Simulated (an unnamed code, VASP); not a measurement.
One calculation of ZnSe, two programs

The input INCAR:

```
ALGO = Normal ; EDIFF = 1E-6
ENCUT = 520 ; GGA = CA
ISIF = 2 ; ISMEAR = 0
LASPH = True ; LCHARG = False
LREAL = False ; LWAVE = False
NBANDS = 26 ; NELM = 60
PREC = Accurate ; SIGMA = 0.05
```

Contents of KPOINTS:

```
k-points
0
Gamma
  8 8 6
```

Contents of POSCAR:

```
ZnSe
1.0
    3.9824792206      0.0000000000      0.0000000000
    0.0000000000      3.9824792206      0.0000000000
    0.0000000000      0.0000000000      4.6254000000
Zn Se
2 2
Direct
    0.0000000000      0.0000000000      0.0000000000
    0.5000000000      0.5000000000      0.0000000000
    0.0000000000      0.5000000000      0.2797006019
    0.5000000000      0.0000000000      0.7202993981
```

Input for the unnamed code:

```yaml
crystal:
  lattice:
    - [3.9824792206, 0.0, 0.0]
    - [0.0, 3.9824792206, 0.0]
    - [0.0, 0.0, 4.6254]
  atoms:
    - { symbol: Zn, position: [0.0, 0.0, 0.0] }
    - { symbol: Zn, position: [0.5, 0.5, 0.0] }
    - { symbol: Se, position: [0.0, 0.5, 0.2797006019] }
    - { symbol: Se, position: [0.5, 0.0, 0.7202993981] }
basis:
  ecutwfc: 520.0
kpoints:
  mp_grid: { grid: [8, 8, 6] }
hamiltonian:
  xc: lda
  pseudopotentials: { kind: paw, paw: { folder: soft_1 } }
scf:
  occupations: { method: gaussian, width: 0.05 }
output:
  forces: true
  stress: true
  eigenvalues: true
```

Alike in both runs: task single point; functional LDA; k mesh 8 × 8 × 6; occupations gaussian, width 0.05 eV; no spin polarisation.

|  | VASP | unnamed code |
| --- | --- | --- |
| version | VASP 6.6.1 | unnamed code |
| potentials or method | VASP PAW LDA potentials, release 64 (Zn, Se), cutoff 520 eV | scalar-relativistic, plane waves, PAW |
| valence electrons in the cell | 36 | 56 |

VASP gave:

| Quantity | Value |
| --- | --- |
| gap on the k mesh at the Fermi level (eV) | 0.86 |
| least direct gap on the mesh (eV) | 0.86 |
| pressure (GPa) | 12.0 |
| traceless stress, the component that is largest in VASP (GPa) | 0.76 |
| rms of the force components (eV/Å) | 0.746 |

Problem. Which values does the unnamed code return?

Solution. gap on the k mesh at the Fermi level (eV): 0.86; least direct gap on the mesh (eV): 0.86; pressure (GPa): 11.3; traceless stress, the component that is largest in VASP (GPa): 0.87; rms of the force components (eV/Å): 0.710.

LDA's correlation is that of Perdew and Zunger in VASP and of Perdew and Wang (1992) in the unnamed code. Atom by atom the forces differ by 0.036 eV/Å (rms over components). VASP's potentials hold 36 valence electrons a cell and the unnamed code's 56, so a difference there can come from the potentials and not from the codes.

Time and hardware:

- unnamed code: 28 s of wall time on 1 thread of an Arm Neoverse N1, started by `dft run input.yaml --threads 1 --pin off --max-ram 2048MiB --backend cpu --events-out ev --progress --plain --runs-dir out`.

Each run was timed once on a shared host, so it is rough. A run may also have computed things that aren't shown. The unnamed code was a development build. These times show the scale of the cost.
